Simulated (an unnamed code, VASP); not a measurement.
# Sc: VASP beside the unnamed code

INCAR

```
PREC     = Accurate       # precision mode
ENCUT    = 500            # plane-wave cutoff, eV
EDIFF    = 1E-6           # SCF threshold, eV
ISMEAR   = 1              # smearing method
SIGMA    = 0.03           # smearing width, eV
LREAL    = False          # projectors in reciprocal space
LASPH    = True           # aspherical terms in the spheres
NELM     = 120            # most SCF steps
ALGO     = Normal         # electronic algorithm
ISIF     = 2              # what is computed and relaxed
LWAVE    = False          # write WAVECAR
LCHARG   = False          # write CHGCAR
NBANDS   = 18             # bands
GGA_COMPAT= False
```

Contents of KPOINTS:

```
Automatic mesh
0
Gamma
  11 11 6
```

Contents of POSCAR:

```
Sc
1.0
    3.2269060027      0.0000000000      0.0000000000
   -1.6134530014      2.7945825740      0.0000000000
    0.0000000000      0.0000000000      5.0094253455
Sc
2
Direct
    0.3333333333      0.6666666667      0.2500000000
    0.6666666667      0.3333333333      0.7500000000
```

Input for the unnamed code:

```yaml
crystal:
  lattice:
    - [3.2269060027, 0.0, 0.0]
    - [-1.6134530014, 2.794582574, 0.0]
    - [0.0, 0.0, 5.0094253455]
  atoms:
    - { symbol: Sc, position: [0.3333333333, 0.6666666667, 0.25] }
    - { symbol: Sc, position: [0.6666666667, 0.3333333333, 0.75] }
hamiltonian:
  xc: lda
  pseudopotentials:
    kind: paw
    paw:
      Sc: "pseudopotentials/Sc.paw"
basis:
  ecutwfc: 420
  fft_grid_basis: typed
kpoints:
  mp_grid: { grid: [11, 11, 6], shift: [0, 0, 0] }
magnetization:
  spin_polarized: false
scf:
  occupations: { method: methfessel_paxton, width: 0.03 }
  lower_state_search: "off"
output:
  stress: true
```

Alike in both runs: task single point; functional LDA; k mesh 11 × 11 × 6; occupations methfessel-paxton of order 1, width 0.03 eV; no spin polarisation.

|  | VASP | unnamed code |
| --- | --- | --- |
| version | VASP 6.6.1 | unnamed code |
| potentials or method | VASP PAW LDA potentials, release 64 (Sc_sv), cutoff 500 eV | plane waves (420 eV) with PAW, scalar-relativistic |
| valence electrons in the cell | 22 | 22 |

```tsv
	VASP	unnamed code	unnamed code less VASP
pressure (GPa)	-0.2	-0.3	-0.08
traceless stress, the component that is largest in VASP (GPa)	-0.05	-0.06	-0.004
```

LDA's correlation is that of Perdew and Zunger in VASP and of Perdew and Wang (1992) in the unnamed code.

How long it took:

|  | VASP | unnamed code |
| --- | --- | --- |
| wall time | not given | 0.83 s |
| run on | 1 core | 2 threads |
| processor | Intel Xeon 6975P-C (Granite Rapids) | Arm Neoverse V2 |
| launch command | `mpirun -np 1 vasp_std > vasp.out` | `dft run input.yaml --threads 2 --pin off --max-ram 5120MiB --backend cpu --events-out ev --progress --plain --runs-dir out` |

Each time is that of a single run on a host shared with other jobs, which can slow it. A time includes anything else that the run computed. The unnamed code was a development build. These times show the scale of the cost.
